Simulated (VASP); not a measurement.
# InGa3N4 (P4/mmm) in VASP: relaxation of cell and atoms with PBE

Aim: the relaxation of cell and atoms of InGa3N4 with PBE.

Program: VASP 6.6.1. These are calculated values, not measurements. Logs are shortened: lines on timing, memory, paths and dates and some standing lists are left out, and cuts for length are marked.

## (1) The cell of the first run

Symmetry: P4/mmm, No. 123, tetragonal system. Conventional cell: a = 3.128 Å, b = 3.128 Å, c = 8.763 Å, α = 90.00°, β = 90.00°, γ = 90.00°. Within 2.9 Å of In (site symmetry 4/mmm) lie 6 N at 2.21 to 2.33 Å. Within 2.7 Å of Ga (site symmetry 4/mmm) lie 6 N at 2.05 to 2.21 Å. Within 2.7 Å of Ga (site symmetry 4mm) lie 6 N at 2.06 to 2.32 Å. Within 2.7 Å of N (site symmetry 4mm) lie 5 Ga at 2.05 to 2.21 Å and 1 In at 2.33 Å. N (site symmetry 4/mmm) has 6 Ga at 2.06 to 2.21 Å within 2.7 Å. N (site symmetry 4/mmm) has 4 In at 2.21 Å and 2 Ga at 2.32 Å within 2.9 Å.

## (2) Relaxation of cell and atoms, PBE

Contents of INCAR:

```
SYSTEM = InGa3N4
PREC = Accurate
ENCUT = 600
EDIFF = 1E-6
ISMEAR = 0
SIGMA = 0.1
LREAL = .False.
LASPH = .True.
NELM = 100
ALGO = Normal
ISIF = 3
LWAVE = .False.
LCHARG = .False.
GGA = PE
IBRION = 2
NSW = 100
EDIFFG = -0.01
```

Contents of KPOINTS:

```
Automatic mesh
0
Gamma
  12 12 4
  0 0 0
```

Contents of POSCAR:

```
InGa3N4
1.0
    3.1278708781      0.0000000000      0.0000000000
    0.0000000000      3.1278708781      0.0000000000
    0.0000000000      0.0000000000      8.7629938729
In Ga N
1 3 4
Direct
    0.0000000000      0.0000000000      0.5000000000
    0.0000000000      0.0000000000      0.0000000000
    0.5000000000      0.5000000000      0.2351419136
    0.5000000000      0.5000000000      0.7648580864
    0.0000000000      0.0000000000      0.7655111582
    0.5000000000      0.5000000000      0.0000000000
    0.0000000000      0.0000000000      0.2344888418
    0.5000000000      0.5000000000      0.5000000000
```

Potentials or basis: VASP PAW PBE potentials, release 64 (In_d, Ga_d, N).

Started as:

```sh
$ cat potpaw_PBE.64/In_d/POTCAR potpaw_PBE.64/Ga_d/POTCAR potpaw_PBE.64/N/POTCAR > POTCAR
$ mpirun -np 1 vasp_std > vasp.out
```

OUTCAR:

```text
SYSTEM = InGa3N4
   PREC = Accurate
   ENCUT = 600
   EDIFF = 1E-6
   ISMEAR = 0
   LREAL = .False.
   LASPH = .True.
   NELM = 100
   ISIF = 3
   GGA = PE
   IBRION = 2
   NSW = 100
   EDIFFG = -0.01

 ion  position               nearest neighbor table
   1  0.000  0.000  0.500-   8 2.21   8 2.21   8 2.21   8 2.21   5 2.33   7 2.33   4 3.21   4 3.21
                             3 3.21   4 3.21   3 3.21   3 3.21   4 3.21   3 3.21
   2  0.000  0.000  0.000-   5 2.05   7 2.05   6 2.21   6 2.21   6 2.21   6 2.21
   3  0.500  0.500  0.235-   6 2.06   7 2.21   7 2.21   7 2.21   7 2.21   8 2.32   1 3.21   1 3.21
                             1 3.21   1 3.21
   4  0.500  0.500  0.765-   6 2.06   5 2.21   5 2.21   5 2.21   5 2.21   8 2.32   1 3.21   1 3.21
                             1 3.21   1 3.21
   5  0.000  0.000  0.766-   2 2.05   4 2.21   4 2.21   4 2.21   4 2.21   1 2.33
   6  0.500  0.500  0.000-   3 2.06   4 2.06   2 2.21   2 2.21   2 2.21   2 2.21
   7  0.000  0.000  0.234-   2 2.05   3 2.21   3 2.21   3 2.21   3 2.21   1 2.33
   8  0.500  0.500  0.500-   1 2.21   1 2.21   1 2.21   1 2.21   4 2.32   3 2.32

  LATTYP: Found a simple tetragonal cell.
 ALAT       =     3.1278708781
 C/A-ratio  =     2.8015842771

  Lattice vectors:

 A1 = (   3.1278708781,   0.0000000000,   0.0000000000)
 A2 = (   0.0000000000,   3.1278708781,   0.0000000000)
 A3 = (   0.0000000000,   0.0000000000,   8.7629938729)

Analysis of symmetry for initial positions (statically):
=====================================================================
 Subroutine PRICEL returns:
 Original cell was already a primitive cell.

 Routine SETGRP: Setting up the symmetry group for a
 simple tetragonal supercell.

 Subroutine GETGRP returns: Found 16 space group operations
 (whereof 16 operations were pure point group operations)
 out of a pool of 16 trial point group operations.

The static configuration has the point symmetry D_4h.

Analysis of symmetry for dynamics (positions and initial velocities):
=====================================================================
 Subroutine PRICEL returns:
 Original cell was already a primitive cell.

 Routine SETGRP: Setting up the symmetry group for a
 simple tetragonal supercell.

 Subroutine GETGRP returns: Found 16 space group operations
 (whereof 16 operations were pure point group operations)
 out of a pool of 16 trial point group operations.

The dynamic configuration has the point symmetry D_4h.

 Subroutine INISYM returns: Found 16 space group operations
 (whereof 16 operations are pure point group operations),
 and found     1 'primitive' translations

----------------------------------------------------------------------------------------

                                     Primitive cell

  volume of cell :      85.7334

  direct lattice vectors                    reciprocal lattice vectors
     3.127870878  0.000000000  0.000000000     0.319706292  0.000000000  0.000000000
     0.000000000  3.127870878  0.000000000     0.000000000  0.319706292  0.000000000
     0.000000000  0.000000000  8.762993873     0.000000000  0.000000000  0.114116250

  length of vectors
     3.127870878  3.127870878  8.762993873     0.319706292  0.319706292  0.114116250

  position of ions in fractional coordinates (direct lattice)
     0.000000000  0.000000000  0.500000000
     0.000000000  0.000000000  0.000000000
     0.500000000  0.500000000  0.235141914
     0.500000000  0.500000000  0.764858086
     0.000000000  0.000000000  0.765511158
     0.500000000  0.500000000  0.000000000
     0.000000000  0.000000000  0.234488842
     0.500000000  0.500000000  0.500000000

  ion indices of the primitive-cell ions
   primitive index   ion index
                 1           1
                 2           2
                 3           3
                 4           4
                 5           5
                 6           6
                 7           7
                 8           8

----------------------------------------------------------------------------------------

 KPOINTS: Automatic mesh

Automatic generation of k-mesh.
 Grid dimensions read from file:
 generate k-points for:   12   12    4

 Generating k-lattice:

  Cartesian coordinates                     Fractional coordinates (reciprocal lattice)
     0.026642191  0.000000000  0.000000000     0.083333333  0.000000000  0.000000000
     0.000000000  0.026642191  0.000000000     0.000000000  0.083333333  0.000000000
     0.000000000  0.000000000  0.028529063     0.000000000  0.000000000  0.250000000

  Length of vectors
     0.026642191  0.026642191  0.028529063

  Shift w.r.t. Gamma in fractional coordinates (k-lattice)
     0.000000000  0.000000000  0.000000000

 Subroutine IBZKPT returns following result:
 ===========================================

 Found     84 irreducible k-points:

 Following reciprocal coordinates:
            Coordinates               Weight
  0.000000  0.000000  0.000000      1.000000
  0.083333  0.000000  0.000000      4.000000
  0.166667  0.000000  0.000000      4.000000
  0.250000  0.000000  0.000000      4.000000
  0.333333  0.000000  0.000000      4.000000
  0.416667  0.000000  0.000000      4.000000
[... 16 lines left out ...]
  0.333333  0.333333  0.000000      4.000000
  0.416667  0.333333  0.000000      8.000000
 [... further k-points ...]
   k-points           NKPTS =     84   k-points in BZ     NKDIM =     84   number of bands    NBANDS=     43
   number of dos      NEDOS =    301   number of ions     NIONS =      8
   total plane-waves  NPLWV =  54880
   dimension x,y,z NGX =    28 NGY =   28 NGZ =   70
   dimension x,y,z NGXF=    56 NGYF=   56 NGZF=  140
   ions per type =               1   3   4
   NGX,Y,Z   is equivalent  to a cutoff of  14.88, 14.88, 13.28 a.u.
   NGXF,Y,Z  is equivalent  to a cutoff of  29.76, 29.76, 26.56 a.u.
 SYSTEM =  InGa3N4
   PREC   = accura    normal or accurate (medium, high low for compatibility)
   ISTART =      0    job   : 0-new  1-cont  2-samecut
   ICHARG =      2    charge: 1-file 2-atom 10-const
   ISPIN  =      1    spin polarized calculation?
   LNONCOLLINEAR =      F non collinear calculations
   LSORBIT =      F    spin-orbit coupling
   LASPH  =      T    aspherical Exc in radial PAW
   ENCUT  =  600.0 eV  44.10 Ry    6.64 a.u.   6.25  6.25 17.50*2*pi/ulx,y,z
   NELM   =    100;   NELMIN=  2; NELMDL= -5     # of ELM steps
   EDIFF  = 0.1E-05   stopping-criterion for ELM
   LREAL  =      F    real-space projection
   EDIFFG = -.1E-01   stopping-criterion for IOM
   NSW    =    100    number of steps for IOM
   IBRION =      2    ionic relax: 0-MD 1-quasi-New 2-CG
   NFREE  =      1    steps in history (QN), initial steepest desc. (CG)
   ISIF   =      3    stress and relaxation
   ISYM   =      2    0-nonsym 1-usesym 2-fastsym
   POTIM  = 0.5000    time-step for ionic-motion
   TEBEG  =    0.0;   TEEND  =   0.0 temperature during run
   PSTRESS=    0.0 pullay stress
   NELECT =      72.0000    total number of electrons
   NUPDOWN=      -1.0000    fix difference up-down
   EMIN   =  10.00;   EMAX   =-10.00  energy-range for DOS
   EFERMI =   0.00;   METHOD = LEGACY
   ISMEAR =     0;   SIGMA  =   0.10  broadening in eV -4-tet -1-fermi 0-gaus
   EFERMI_NEDOS =   21; number of points for ismear=-14 and -15
   IALGO  =     38    algorithm
   IMIX   =      4    mixing-type and parameters
     AMIX     =   0.40;   BMIX     =  1.00
     AMIX_MAG =   1.60;   BMIX_MAG =  1.00
  volume/ion in A,a.u.               =      10.72        72.32
  Fermi-wavevector in a.u.,A,eV,Ry     =   1.544551  2.918778 32.458577  2.385638
  Thomas-Fermi vector in A             =   2.650056
   LORBIT       =      0    0 simple, 1 ext, 2 COOP (PROOUT), +10 PAW based schemes
   GGA     = PE    functional components
   LHFCALC =     F    Hartree Fock is set to
   AEXX    =    0.0000 exact exchange contribution
   IVDW    =     0    specifies the selected vdW correction
   LEPSILON=     F    determine dielectric tensor
   LRPA    =     F    only Hartree local field effects (RPA)
 conjugate gradient relaxation of ions
 non-spin polarized calculation
 Gauss-broadening in eV      SIGMA  =   0.10
  energy-cutoff  :      600.00
  volume of cell :       85.73
 maximum number of plane-waves:      2882
 NGX is ok and might be reduce to    28
   NGX = 13   NGY = 13   NGZ = 35

--------------------------------------- Ionic step        1  -------------------------------------------

 number of electron      72.0000007 magnetization

 Free energy of the ion-electron system (eV)
  ---------------------------------------------------
  ext. energy  EPLUGINS =         0.00000000
  ---------------------------------------------------
  free energy    TOTEN  =       -43.40371550 eV

  energy without entropy =      -43.40206547  energy(sigma->0) =      -43.40289048

------------------------ aborting loop because EDIFF is reached ----------------------------------------

  FORCE on cell =-STRESS in cart. coord.  units (eV):
  Direction    XX          YY          ZZ          XY          YZ          ZX
  --------------------------------------------------------------------------------------
  -------------------------------------------------------------------------------------
  Total        0.0359725      0.0359725      0.0455285      0.0000000      0.0000000     -0.0000000
  in kB        0.6722513      0.6722513      0.8508313      0.0000000      0.0000000     -0.0000000
  external PRESSURE =       0.7317780 kB  Pullay stress =       0.0000000 kB
[... 69 lines left out ...]
  energy  without entropy=      -43.4023430280  energy(sigma->0) =      -43.40317931

--------------------------------------- Ionic step        3  -------------------------------------------

 number of electron      72.0000006 magnetization

 Free energy of the ion-electron system (eV)
  ---------------------------------------------------
  ext. energy  EPLUGINS =         0.00000000
  ---------------------------------------------------
  free energy    TOTEN  =       -43.40402255 eV

  energy without entropy =      -43.40235279  energy(sigma->0) =      -43.40318767

 E-fermi :   7.9571     XC(G=0): -12.5173

 val. band max:        7.9525282657   @ k =   0.5000   0.0000   0.2500
 cond. band min:       7.9601713761   @ k =   0.5000   0.0000   0.0000
 fundamental gap:      0.0076431103
 Fermi energy:         7.9571246051

 k-point     1 :       0.0000    0.0000    0.0000
  band No.  band energies     occupation
      1      -8.6623      2.00000
      2      -8.0118      2.00000
      3      -7.5982      2.00000
      4      -7.5923      2.00000
      5      -6.5086      2.00000
      6      -6.4890      2.00000
[... 1093 lines left out ...]
     42      15.0180      0.00000
     43      16.0029      0.00000

 [... further k-points ...]

------------------------ aborting loop because EDIFF is reached ----------------------------------------

  FORCE on cell =-STRESS in cart. coord.  units (eV):
  Direction    XX          YY          ZZ          XY          YZ          ZX
  --------------------------------------------------------------------------------------
  -------------------------------------------------------------------------------------
  Total       -0.0037714     -0.0037714     -0.0366143      0.0000000      0.0000000     -0.0000000
  in kB       -0.0704371     -0.0704371     -0.6838263      0.0000000      0.0000000     -0.0000000
  external PRESSURE =      -0.2749002 kB  Pullay stress =       0.0000000 kB
[... 23 lines left out ...]
  FREE ENERGIE OF THE ION-ELECTRON SYSTEM (eV)
  ---------------------------------------------------
  free  energy   TOTEN  =       -43.4040225473 eV

  energy  without entropy=      -43.4023527901  energy(sigma->0) =      -43.40318767

 reached required accuracy - stopping structural energy minimisation
```

Run time: 8.1 min. Hardware: 1 thread of Intel Xeon 6975P-C (Granite Rapids), shared host; peak memory 0.46 GiB.

Results:

```yaml
Free_energy: -43.4040 eV
Relaxed_volume: 10.72 Å³/atom
Relaxed_cell: a = 3.128 Å, b = 3.128 Å, c = 8.765 Å, α = 90.00°, β = 90.00°, γ = 90.00°
Space_group_after_relaxing_to_0.1_Å: P4/mmm (No. 123)
Energy_gained_by_relaxing: 0.0 meV/atom
Ionic_steps: 3
Pressure_after_relaxing: 0.0 GPa
Largest_force_after_relaxing: 0.005 eV/Å
Band_gap_on_the_k_mesh: zero (bands 36 and 37 overlap by 0.51 eV)
```

Forces on the atoms (eV/Å):
```
In   0.000  0.000  0.000
Ga   0.000  0.000  0.000
Ga   0.000  0.000  0.005
Ga   0.000  0.000 -0.005
N    0.000  0.000  0.000
N    0.000  0.000  0.000
N    0.000  0.000  0.000
N    0.000  0.000  0.000
```

Step by step:
```csv
step,energy change (eV),largest force (eV/Å),pressure (GPa),volume (Å³)
1,0.0000,0.0597,0.07,85.73
2,-0.0003,0.0100,-0.08,85.79
3,-0.0003,0.0054,-0.03,85.79
```

Final structure:
```
CELL_PARAMETERS angstrom
3.12846 0.00000 0.00000
0.00000 3.12846 0.00000
0.00000 0.00000 8.76507
ATOMIC_POSITIONS crystal
In 0.00000 0.00000 0.50000
Ga 0.00000 0.00000 0.00000
Ga 0.50000 0.50000 0.23542
Ga 0.50000 0.50000 0.76458
N 0.00000 0.00000 0.76579
N 0.50000 0.50000 0.00000
N 0.00000 0.00000 0.23421
N 0.50000 0.50000 0.50000
```

Caveat: semilocal functionals underestimate gaps, and a narrow one can read as zero; spin-orbit coupling is left out, which moves the levels of the heavy elements.
